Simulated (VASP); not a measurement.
A run of VASP 6.6.1 is set up as follows.

INCAR

```
PREC = Accurate ; ENCUT = 520
EDIFF = 1E-6 ; ISMEAR = -1
SIGMA = 0.0948 ; LREAL = Auto
LASPH = T ; NELM = 80
ALGO = Normal ; ISIF = 2
LWAVE = F ; LCHARG = F
GGA = PE ; IVDW = 12
NBANDS = 78
```

KPOINTS

```
Automatic mesh
0
Gamma
  4 4 2
  0.5 0.5 0.5
```

POSCAR

```
CNO
1.0
    0.0000000000     -4.1102417780     -3.7792366953
    0.0000000000      4.1102417780     -3.7792366953
   11.6143381293      0.0000000000      0.0000000000
C N O
8 8 8
Direct
    0.6931261568      0.4621436377      0.8718373692
    0.2023270922      0.9658680636      0.8858741571
    0.7788389896      0.6045358613      0.3779616153
    0.2334082064      0.0505491338      0.3928609577
    0.3017951647      0.5659443458      0.0976295840
    0.8532004083      0.0513957511      0.1198408368
    0.2432145199      0.3898360649      0.6331500700
    0.6752345509      0.9616663629      0.6173098217
    0.0600364217      0.9211521884      0.9681339457
    0.5430707017      0.4410494527      0.9479588830
    0.8265403154      0.7171129327      0.4728454552
    0.2878648430      0.2192730143      0.4539290092
    0.9881691681      0.1007639504      0.0409140835
    0.4738117124      0.5804210127      0.0277583618
    0.1663301701      0.2898786199      0.5489245215
    0.6838452908      0.8916440156      0.5152848947
    0.8217280824      0.4378603964      0.7952892276
    0.3316513770     -0.0048808940      0.8085094385
    0.8014397278      0.4771089288      0.2977660855
    0.2484173375      0.9072858777      0.3239340854
    0.1726997683      0.5957524971      0.1775450290
    0.7121139197      1.0528099360      0.1931691651
    0.2544848432      0.5272507924      0.7100352089
    0.7045928613      0.0806731168      0.6987458872
```

Potentials or basis: VASP PAW PBE potentials, release 64 (C, N, O).

Command:

```console
$ cat potpaw_PBE.64/C/POTCAR potpaw_PBE.64/N/POTCAR potpaw_PBE.64/O/POTCAR > POTCAR
$ mpirun -np 1 vasp_std > vasp.out
```

Task: What does it give for the largest force?

Result: 4.092 eV/Å.

Task: Estimate the pressure.

Result: 3.8 GPa.

Task: What does it give for the dispersion energy per atom?

Result: -0.076 eV.

Stress tensor (GPa, compression positive):
```
 5.74  3.83 -1.97
 3.83  1.99 -1.22
-1.97 -1.22  3.73
```

Caveat: the cell stands under pressure; the atoms stand as in a frame of molecular dynamics; forces of over 1 eV/Å act on the atoms, so gaps and moduli don't describe the material at rest.

The PBE+D3(BJ) single point behind this (24 atoms in its input) took 13 min (wall time) on one MPI rank of Intel Xeon Platinum 8259CL (Skylake/Cascade Lake). The host was shared with other jobs.
